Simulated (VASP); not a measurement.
# Be2WN3 (Cmmm) in VASP: notebook, part 2 of 2

VASP 6.6.1. Earlier steps stand in the parts before.

### 3 Single point, PBE

This run uses another cell than the first one, of 8.67 Å³/atom.

The input, INCAR:

```
SYSTEM = Be2WN3
  ALGO = Normal
  EDIFF = 1E-6
  ENCUT = 600
  GGA = PE
  GGA_COMPAT = .FALSE.
  ISIF = 2
  ISMEAR = 0
  LASPH = .TRUE.
  LCHARG = .FALSE.
  LREAL = .FALSE.
  LWAVE = .FALSE.
  NBANDS = 26
  NELM = 120
  PREC = Accurate
  SIGMA = 0.15
```

The input, KPOINTS:

```
k-points
0
G
  3 3 4
  0 0 0
```

The input, POSCAR:

```
Be2WN3
1.0
    1.9339154112     -3.1238888605      0.0000000000
    1.9339154112      3.1238888605      0.0000000000
    0.0000000000      0.0000000000      4.3028678091
Be W N
2 1 3
Direct
    0.0000000000      0.5000000000      0.5000000000
    0.5000000000      0.0000000000      0.5000000000
    0.5000000000      0.5000000000      0.0000000000
    0.1757916990      0.8242083010      0.0000000000
    0.8242083010      0.1757916990      0.0000000000
    0.0000000000      0.0000000000      0.5000000000
```

Potentials or basis: VASP PAW PBE potentials, release 64 (Be, W_sv, N).

Command:

```sh
$ cat potpaw_PBE.64/Be/POTCAR potpaw_PBE.64/W_sv/POTCAR potpaw_PBE.64/N/POTCAR > POTCAR
$ mpirun -np 1 vasp_std > vasp.out
```

OUTCAR:

```text
SYSTEM = Be2WN3
   EDIFF = 1E-6
   ENCUT = 600
   GGA = PE
   ISIF = 2
   ISMEAR = 0
   LASPH = .TRUE.
   LREAL = .FALSE.
   NELM = 120
   PREC = Accurate

 ion  position               nearest neighbor table
   1  0.000  0.500  0.500-   6 1.84   6 1.84   2 1.93   2 1.93   3 2.83   3 2.83   3 2.83   3 2.83

   2  0.500  0.000  0.500-   6 1.84   6 1.84   1 1.93   1 1.93   3 2.83   3 2.83   3 2.83   3 2.83

   3  0.500  0.500  0.000-   4 2.03   5 2.03   4 2.22   5 2.22   4 2.22   5 2.22   1 2.83   2 2.83
                             2 2.83   1 2.83   2 2.83   1 2.83   2 2.83   1 2.83
   4  0.176  0.824  0.000-   3 2.03   3 2.22   3 2.22
   5  0.824  0.176  0.000-   3 2.03   3 2.22   3 2.22
   6  0.000  0.000  0.500-   1 1.84   2 1.84   1 1.84   2 1.84

  LATTYP: Found a base centered orthorhombic cell.
 ALAT       =     3.8678308224
 B/A-ratio  =     1.6153182515
 C/A-ratio  =     1.1124757019

  Lattice vectors:

 A1 = (   1.9339154112,  -3.1238888605,   0.0000000000)
 A2 = (   1.9339154112,   3.1238888605,   0.0000000000)
 A3 = (   0.0000000000,   0.0000000000,   4.3028678091)

Analysis of symmetry for initial positions (statically):
=====================================================================
 Subroutine PRICEL returns:
 Original cell was already a primitive cell.

 Routine SETGRP: Setting up the symmetry group for a
 base centered orthorhombic supercell.

 Subroutine GETGRP returns: Found  8 space group operations
 (whereof  8 operations were pure point group operations)
 out of a pool of  8 trial point group operations.

The static configuration has the point symmetry D_2h.

Analysis of symmetry for dynamics (positions and initial velocities):
=====================================================================
 Subroutine PRICEL returns:
 Original cell was already a primitive cell.
[... 122 lines left out ...]
     AMIX     =   0.40;   BMIX     =  1.00
     AMIX_MAG =   1.60;   BMIX_MAG =  1.00
  volume/ion in A,a.u.               =       8.67        58.47
  Fermi-wavevector in a.u.,A,eV,Ry     =   1.406930  2.658712 26.932076  1.979452
  Thomas-Fermi vector in A             =   2.529240
   LORBIT       =      0    0 simple, 1 ext, 2 COOP (PROOUT), +10 PAW based schemes
   GGA     = PE    functional components
   LHFCALC =     F    Hartree Fock is set to
   AEXX    =    0.0000 exact exchange contribution
   IVDW    =     0    specifies the selected vdW correction
   LEPSILON=     F    determine dielectric tensor
   LRPA    =     F    only Hartree local field effects (RPA)
 non-spin polarized calculation
 Gauss-broadening in eV      SIGMA  =   0.15
  energy-cutoff  :      600.00
  volume of cell :       51.99
 maximum number of plane-waves:      1747
 NGX is ok and might be reduce to    30
   NGX = 15   NGY = 15   NGZ = 17

 number of electron      32.9999997 magnetization

 Free energy of the ion-electron system (eV)
  ---------------------------------------------------
  ext. energy  EPLUGINS =         0.00000000
  ---------------------------------------------------
  free energy    TOTEN  =       -39.94187954 eV

  energy without entropy =      -39.92682361  energy(sigma->0) =      -39.93435157

 E-fermi :   8.3461     XC(G=0): -12.3289

 val. band max:        8.2111330200   @ k =   0.0000   0.0000   0.0000
 cond. band min:       8.4125681485   @ k =   0.3333  -0.0000   0.5000
 fundamental gap:      0.2014351285
 Fermi energy:         8.3461041098

 k-point     1 :       0.0000    0.0000    0.0000
  band No.  band energies     occupation
      1     -66.2792      2.00000
      2     -30.5109      2.00000
      3     -30.4567      2.00000
      4     -30.4456      2.00000
      5      -9.8488      2.00000
      6      -6.0927      2.00000
[... 337 lines left out ...]
     25      16.2465      0.00000
     26      16.7553      0.00000

------------------------ aborting loop because EDIFF is reached ----------------------------------------

  FORCE on cell =-STRESS in cart. coord.  units (eV):
  Direction    XX          YY          ZZ          XY          YZ          ZX
  --------------------------------------------------------------------------------------
  -------------------------------------------------------------------------------------
  Total        0.3426957      0.3899553     -0.0386578      0.0000000      0.0000000      0.0000000
  in kB       10.5608348     12.0172311     -1.1913166      0.0000000      0.0000000      0.0000000
  external PRESSURE =       7.1289164 kB  Pullay stress =       0.0000000 kB

 VOLUME and BASIS-vectors are now :
 -----------------------------------------------------------------------------
  energy-cutoff  :      600.00
  volume of cell :       51.99
      direct lattice vectors                 reciprocal lattice vectors
     1.933915411 -3.123888861  0.000000000     0.258542849 -0.160056911  0.000000000
     1.933915411  3.123888861  0.000000000     0.258542849  0.160056911  0.000000000
     0.000000000  0.000000000  4.302867809     0.000000000  0.000000000  0.232403142

 POSITION                                       TOTAL-FORCE (eV/Angst)
 -----------------------------------------------------------------------------------
      0.96696      1.56194      2.15143        -0.000000     -0.000000      0.000000
      0.96696     -1.56194      2.15143        -0.000000     -0.000000      0.000000
      1.93392      0.00000      0.00000         0.000000     -0.000000      0.000000
      1.93392      2.02558      0.00000        -0.000000      0.090530      0.000000
      1.93392     -2.02558      0.00000        -0.000000     -0.090530     -0.000000
      0.00000      0.00000      2.15143        -0.000000     -0.000000      0.000000
 -----------------------------------------------------------------------------------
    total drift:                                0.000000      0.000000      0.000000

  FREE ENERGIE OF THE ION-ELECTRON SYSTEM (eV)
  ---------------------------------------------------
  free  energy   TOTEN  =       -39.9418795412 eV

  energy  without entropy=      -39.9268236087  energy(sigma->0) =      -39.93435157
```

stdout:

```text
POSCAR found type information on POSCAR BeW N
 POSCAR found :  3 types and       6 ions
 scaLAPACK will be used
 LDA part: xc-table for (Slater+PW92), standard interpolation
 POSCAR, INCAR and KPOINTS ok, starting setup
 FFT: planning ... GRIDC
 FFT: planning ... GRID_SOFT
 FFT: planning ... GRID
 WAVECAR not read
 entering main loop
```

Run time: 39 s. Hardware: 1 thread of Intel Xeon 8259CL, shared host; peak memory 0.19 GiB.

What came out:

| Item | Value |
| --- | --- |
| Free energy | -39.9419 eV |
| Pressure | 0.7 GPa |
| Largest force | 0.091 eV/Å |
| Band gap on the k mesh | zero (an odd number of electrons rules out a gap without spin polarisation) |

Forces on the atoms (eV/Å):
```
Be   0.000  0.000  0.000
Be   0.000  0.000  0.000
W    0.000  0.000  0.000
N    0.000  0.091  0.000
N    0.000 -0.091  0.000
N    0.000  0.000  0.000
```

Levels at points of the mesh, in eV from the Fermi level:
```tsv
k point	band 13	band 14	band 15	band 16	band 17	band 18	band 19	band 20
(0.00, 0.00, 0.00)	-2.96	-1.60	-1.02	-0.14	0.25	0.34	0.68	1.66
(0.00, 0.00, 0.50)	-3.65	-2.49	-0.27	0.28	0.70	0.89	1.26	1.35
```

Caveat: the k points lie up to 0.64 Å⁻¹ apart, too coarse for converged energies and pressures of a metal; spin-orbit coupling is left out, which moves the levels of the heavy elements.
